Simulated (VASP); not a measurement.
Wanted: the native input for a VASP 6.6.1 run.

* Task: relaxation of cell and atoms
* Functional: PBE
* Potentials or basis: VASP PAW PBE potentials, release 64 (Cr_pv)
* Cutoff: 600 eV
* k mesh: 18 × 18 × 18
* Occupations: gaussian, width 0.1 eV
* Spin: no spin polarisation
* Dipole correction: no
* Further INCAR settings: ALGO = Fast; EDIFF = 1e-06; IBRION = 2; EDIFFG = -0.01; NSW = 100; ISIF = 3

The structure of Cr lies in POSCAR:

```
Cr
1.0
    0.0000000000      2.5469361536      2.5469361536
    2.5469361536      0.0000000000      2.5469361536
    2.5469361536      2.5469361536      0.0000000000
Cr
2
Direct
    0.0000000000      0.0000000000      0.0000000000
    0.2500000000      0.2500000000      0.2500000000
```

The input as run:

INCAR

```
PREC = Accurate ; ENCUT = 600
EDIFF = 1E-6 ; ISMEAR = 0
SIGMA = 0.1 ; LREAL = F
LASPH = T ; NELM = 100
ALGO = Fast ; ISIF = 3
LWAVE = F ; LCHARG = F
GGA = PE ; IBRION = 2
NSW = 100 ; EDIFFG = -0.01
```

KPOINTS

```
Automatic mesh
0
Gamma
  18 18 18
```

Potentials or basis: VASP PAW PBE potentials, release 64 (Cr_pv).

Command:

```console
$ cat potpaw_PBE.64/Cr_pv/POTCAR > POTCAR
$ mpirun -np 1 vasp_std > vasp.out
```

Results of the run:

```
Relaxed volume                         : 16.56 Å³/atom
Relaxed cell                           : a = 3.605 Å, b = 3.605 Å, c = 3.605 Å, α = 60.00°, β = 60.00°, γ = 60.00°
Space group after relaxing (to 0.05 Å) : Fd-3m (No. 227)
Energy gained by relaxing              : 0.0 meV/atom
Ionic steps                            : 4
Pressure after relaxing                : 0.0 GPa
Band gap on the k mesh                 : zero (band 12 reaches 6.57 eV, above the bottom of band 13 at 6.00 eV)
```

Caveat: the run has no spin polarisation.

Wall time 4.1 min on 1 thread of Intel(R) Xeon(R) Platinum 8488C (Sapphire Rapids) (shared host), peak memory 0.25 GiB.
